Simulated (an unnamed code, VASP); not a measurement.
**HfB in VASP and in the unnamed code**

```
Hf B
1.0
     2.39395    2.39395    0.00000
    -2.39395    2.39395    0.00000
     0.30470    0.30470    4.78790
Hf B
2 2
Direct
  0.50000 0.50000 0.00000
  0.00000 0.00000 0.50000
  0.00000 0.00000 0.00000
  0.50000 0.50000 0.50000
```

Change from the starting cell: shear of c along a, cell held, atoms relaxed: +9.0 %.

Alike in both runs: task single point; functional PBEsol; k mesh 16 × 16 × 12; occupations gaussian, width 0.1 eV; no spin polarisation.

```csv
,VASP,unnamed code
version,VASP 6.6.1,unnamed code
potentials or method,"VASP PAW PBE potentials, release 64 (Hf_pv, B), cutoff 520 eV","scalar-relativistic, plane waves, PAW"
valence electrons in the cell,26,58
```

```tsv
	VASP	unnamed code	unnamed code less VASP
gap on the k mesh at the Fermi level (eV)	none	none	-
pressure (GPa)	0.4	0.0	-0.34
traceless stress, the component that is largest in VASP (GPa)	-3.43	-3.57	-0.131
```

VASP's potentials were made for PBE, not for PBEsol. A gap of «none» marks a metal or a gap that the smearing closes. The functional is the same, so the differences come from potentials, cutoffs and numerics. VASP's potentials hold 26 valence electrons a cell and the unnamed code's 58, so a difference there can come from the potentials and not from the codes.

Neither program's run includes spin-orbit coupling.

Cost of the runs:

|  | VASP | unnamed code |
| --- | --- | --- |
| wall time | not given | 182 s |
| run on | 1 core | 1 thread |
| processor | Intel Xeon Platinum 8488C (Sapphire Rapids) | Arm Neoverse N1 |
| launch command | `mpirun -np 1 vasp_std > vasp.out` | `dft run input.yaml --threads 1 --pin off --max-ram 2560MiB --backend cpu --events-out ev --progress --plain --runs-dir out` |

Each run was timed once on a shared host, so it is rough. A run may also have computed things that aren't shown. The unnamed code was a development build.
